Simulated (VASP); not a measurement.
# FeSnF6 (a cell with a defect) in VASP: single point with PBE+U

Aim: the single point of FeSnF6 (a cell with a defect) with PBE+U.

Program: VASP 6.6.1. These are calculated values, not measurements. Logs are shortened: lines on timing, memory, paths and dates and some standing lists are left out, and cuts for length are marked.

## 1. The cell of the first run

The cell holds a defect, 8 atoms: a = 5.329 Å, b = 5.266 Å, c = 5.744 Å, α = 59.81°, β = 117.42°, γ = 119.67°.

## 2. Single point, PBE+U

Input file INCAR:

```
SYSTEM = FeSnF6
PREC = Accurate ; ENCUT = 520
EDIFF = 1E-6 ; ISMEAR = 1
SIGMA = 0.0267 ; LREAL = .False.
LASPH = .True. ; NELM = 200
ALGO = Normal ; ISIF = 2
LWAVE = .False. ; LCHARG = .True.
LMAXMIX = 4 ; LDAU = .True.
LDAUTYPE = 2 ; LDAUL = -1 -1 2
LDAUU = 0 0 2.03 ; LDAUJ = 0 0 0
LDAUPRINT = 1 ; GGA = PE
LELF = .True. ; LVHAR = .True.
NBANDS = 42 ; GGA_COMPAT = .False.
```

Input file KPOINTS:

```
Automatic mesh
0
Gamma
  4 4 4
  0 0 0.5
```

Input file POSCAR:

```
FeSnF6
1.0
    5.3291780000      0.0336260000     -0.0002220000
   -2.6354680000      4.5573480000      0.1412480000
   -2.6550790000      1.6528700000      4.8175710000
F Sn Fe
6 1 1
Direct
    0.4033700000      0.9796570000      0.2394670000
    0.0168860000      0.1916750000      0.2505880000
    0.8091340000      0.5883060000      0.2400990000
    0.5808340000      0.0216240000      0.7566900000
    0.1943880000      0.4265390000      0.7553600000
    0.9988220000      0.9995570000      0.9908420000
    0.9821210000      0.8060400000      0.7468270000
    0.5012060000      0.4880320000      0.5059320000
```

Potentials or basis: VASP PAW PBE potentials, release 64 (F, Sn_d, Fe).

Launch:

```console
cat potpaw_PBE.64/F/POTCAR potpaw_PBE.64/Sn_d/POTCAR potpaw_PBE.64/Fe/POTCAR > POTCAR
mpirun -np 1 vasp_std > vasp.out
```

OUTCAR:

```text
SYSTEM = FeSnF6
   PREC = Accurate
   ENCUT = 520
   EDIFF = 1E-6
   ISMEAR = 1
   LREAL = .False.
   LASPH = .True.
   NELM = 200
   ISIF = 2
   GGA = PE

 ion  position               nearest neighbor table
   1  0.403  0.980  0.239-   8 2.44
   2  0.017  0.192  0.251-   8 2.47   7 2.56
   3  0.809  0.588  0.240-   8 2.44
   4  0.581  0.022  0.757-   8 2.28   7 2.79
   5  0.194  0.427  0.755-   8 2.45   7 2.71
   6  0.999  1.000  0.991-   7 2.06
   7  0.982  0.806  0.747-   6 2.06   8 2.47   2 2.56   5 2.71   4 2.79   8 3.34
   8  0.501  0.488  0.506-   4 2.28   1 2.44   3 2.44   5 2.45   2 2.47   7 2.47   7 3.34

  LATTYP: Found a triclinic cell.
 ALAT       =     5.5049408575
 B/A-ratio  =     1.3870071199
 C/A-ratio  =     2.1642097169
 COS(alpha) =     0.0013326418
 COS(beta)  =     0.6592254520
 COS(gamma) =     0.7161421165

  Lattice vectors:

 A1 = (   0.0196110000,   2.9044780000,  -4.6763230000)
 A2 = (  -5.3095670000,   2.8708520000,  -4.6761010000)
 A3 = (   8.0424990000,   7.5290780000,  -4.5355190000)

Analysis of symmetry for initial positions (statically):
=====================================================================
 Subroutine PRICEL returns:
 Original cell was already a primitive cell.

 Routine SETGRP: Setting up the symmetry group for a
 triclinic supercell.

 Subroutine GETGRP returns: Found  1 space group operations
 (whereof  1 operations were pure point group operations)
 out of a pool of  2 trial point group operations.

The static configuration has the point symmetry C_1 .

Analysis of symmetry for dynamics (positions and initial velocities):
=====================================================================
 Subroutine PRICEL returns:
 Original cell was already a primitive cell.

 Routine SETGRP: Setting up the symmetry group for a
 triclinic supercell.

 Subroutine GETGRP returns: Found  1 space group operations
[... 173 lines left out ...]
 -0.0242 -0.0149  0.9138  0.0392 -0.0422
  0.0365  0.0145  0.0392  0.3437  0.3244
  0.0050 -0.0207 -0.0422  0.3244  0.6724

 occupancies and eigenvectors

  o =  0.1261  v =  0.2316  0.2635  0.0778 -0.7962  0.4868  0.0000  0.0000  0.0000  0.0000  0.0000      0.0000  0.0000  0.0000  0.0000  0.0000  0.0000  0.0000  0.0000  0.0000  0.0000
  o =  0.1261  v =  0.0000  0.0000  0.0000  0.0000  0.0000  0.2316  0.2635  0.0778 -0.7962  0.4868      0.0000  0.0000  0.0000  0.0000  0.0000  0.0000  0.0000  0.0000  0.0000  0.0000
  o =  0.2413  v = -0.5959 -0.7216 -0.0081 -0.2947  0.1932  0.0000  0.0000  0.0000  0.0000  0.0000      0.0000  0.0000  0.0000  0.0000  0.0000  0.0000  0.0000  0.0000  0.0000  0.0000
  o =  0.2413  v =  0.0000  0.0000  0.0000  0.0000  0.0000 -0.5959 -0.7216 -0.0081 -0.2947  0.1932      0.0000  0.0000  0.0000  0.0000  0.0000  0.0000  0.0000  0.0000  0.0000  0.0000
  o =  0.8564  v =  0.0000  0.0000  0.0000  0.0000  0.0000 -0.3450  0.2918  0.1583  0.4664  0.7438      0.0000  0.0000  0.0000  0.0000  0.0000  0.0000  0.0000  0.0000  0.0000  0.0000
  o =  0.8564  v = -0.3450  0.2918  0.1583  0.4664  0.7438  0.0000  0.0000  0.0000  0.0000  0.0000      0.0000  0.0000  0.0000  0.0000  0.0000  0.0000  0.0000  0.0000  0.0000  0.0000
  o =  0.9022  v = -0.5492  0.4822 -0.6279 -0.1816 -0.1964  0.0000  0.0000  0.0000  0.0000  0.0000      0.0000  0.0000  0.0000  0.0000  0.0000  0.0000  0.0000  0.0000  0.0000  0.0000
  o =  0.9022  v =  0.0000  0.0000  0.0000  0.0000  0.0000 -0.5492  0.4822 -0.6279 -0.1816 -0.1964      0.0000  0.0000  0.0000  0.0000  0.0000  0.0000  0.0000  0.0000  0.0000  0.0000
  o =  0.9326  v =  0.0000  0.0000  0.0000  0.0000  0.0000  0.4131 -0.3037 -0.7580  0.1693  0.3659      0.0000  0.0000  0.0000  0.0000  0.0000  0.0000  0.0000  0.0000  0.0000  0.0000
  o =  0.9326  v =  0.4131 -0.3037 -0.7580  0.1693  0.3659  0.0000  0.0000  0.0000  0.0000  0.0000      0.0000  0.0000  0.0000  0.0000  0.0000  0.0000  0.0000  0.0000  0.0000  0.0000

 number of electron      64.0000004 magnetization

 Free energy of the ion-electron system (eV)
  ---------------------------------------------------
  ext. energy  EPLUGINS =         0.00000000
  ---------------------------------------------------
  free energy    TOTEN  =       -25.62495758 eV

  energy without entropy =      -25.62597762  energy(sigma->0) =      -25.62529759

 E-fermi :  -0.1889     XC(G=0):  -9.4702

 val. band max:       -0.1945283365   @ k =  -0.0000   0.2500   0.1250
 cond. band min:      -0.1817321574   @ k =  -0.0000   0.2500   0.3750
 fundamental gap:      0.0127961791
 Fermi energy:        -0.1889080741

 k-point     1 :       0.0000   -0.0000    0.1250
  band No.  band energies     occupation
      1     -23.4891      2.00000
      2     -21.1886      2.00000
      3     -21.1469      2.00000
      4     -21.1314      2.00000
      5     -21.0913      2.00000
      6     -21.0106      2.00000
[... 1069 lines left out ...]
     41      10.7858      0.00000
     42      11.8143      0.00000

 [... further k-points ...]

------------------------ aborting loop because EDIFF is reached ----------------------------------------

  FORCE on cell =-STRESS in cart. coord.  units (eV):
  Direction    XX          YY          ZZ          XY          YZ          ZX
  --------------------------------------------------------------------------------------
  -------------------------------------------------------------------------------------
  Total       -7.0351802     -3.3626632     -3.8521211      4.0560436      3.6232238      3.2673482
  in kB      -97.0248327    -46.3757610    -53.1260601     55.9384321     49.9692507     45.0612355
  external PRESSURE =     -65.5088846 kB  Pullay stress =       0.0000000 kB

 VOLUME and BASIS-vectors are now :
 -----------------------------------------------------------------------------
  energy-cutoff  :      520.00
  volume of cell :      116.17
      direct lattice vectors                 reciprocal lattice vectors
     5.329178000  0.033626000 -0.000222000     0.186979745  0.106062465  0.066659843
    -2.635468000  4.557348000  0.141248000    -0.001397600  0.220991450 -0.076590647
    -2.655079000  1.652870000  4.817571000     0.000049593 -0.006474436  0.209822144

 POSITION                                       TOTAL-FORCE (eV/Angst)
 -----------------------------------------------------------------------------------
     -1.06803      4.87401      1.29193         2.321401     -1.451154      1.452571
     -1.08050      1.28829      1.23430        -0.077942      1.969968      2.601288
      2.12408      3.10518      1.23961        -1.602859     -0.844144      1.019617
      1.02931      1.36879      3.64833        -3.028661      0.978843     -1.677101
     -2.09374      3.19894      3.69921         1.552103      0.772555     -1.202512
      0.05784      6.22665      4.91442         0.394137     -0.578590     -0.321374
      1.12672      4.94084      3.71153         1.160128      0.798998     -0.304476
      0.04153      3.07723      2.50619        -0.718307     -1.646475     -1.568014
 -----------------------------------------------------------------------------------
    total drift:                               -0.001687      0.000014      0.001322

  FREE ENERGIE OF THE ION-ELECTRON SYSTEM (eV)
  ---------------------------------------------------
  free  energy   TOTEN  =       -25.6249575777 eV

  energy  without entropy=      -25.6259776196  energy(sigma->0) =      -25.62529759
```

It took 3.7 min on 1 thread of Intel Xeon 6975P-C (Granite Rapids), shared host; peak memory 0.34 GiB.

Results:

| Property | Result |
| --- | --- |
| Free energy | -25.6250 eV |
| Pressure | -6.6 GPa |
| Largest force | 3.598 eV/Å |
| Band gap on the k mesh | zero (bands 32 and 33 overlap by 0.02 eV) |

Forces in eV/Å, atoms in the order of the input:
```
F    2.321 -1.451  1.453
F   -0.078  1.970  2.601
F   -1.603 -0.844  1.020
F   -3.029  0.979 -1.677
F    1.552  0.773 -1.203
F    0.394 -0.579 -0.321
Sn   1.160  0.799 -0.304
Fe  -0.718 -1.646 -1.568
```

Eigenvalues of the final occupation matrices:
```csv
site,spin,trace,eigenvalues
site 8 d,1,3.06,0.13 0.24 0.86 0.90 0.93
site 8 d,2,3.06,0.13 0.24 0.86 0.90 0.93
```

Caveat: the k points lie up to 0.37 Å⁻¹ apart; spin-orbit coupling is left out, which moves the levels of the heavy elements; the run has no spin polarisation; U without spin polarisation on a metal has little footing. Spin polarisation is off, so any magnetic state and its effect on volume and gap are missing.
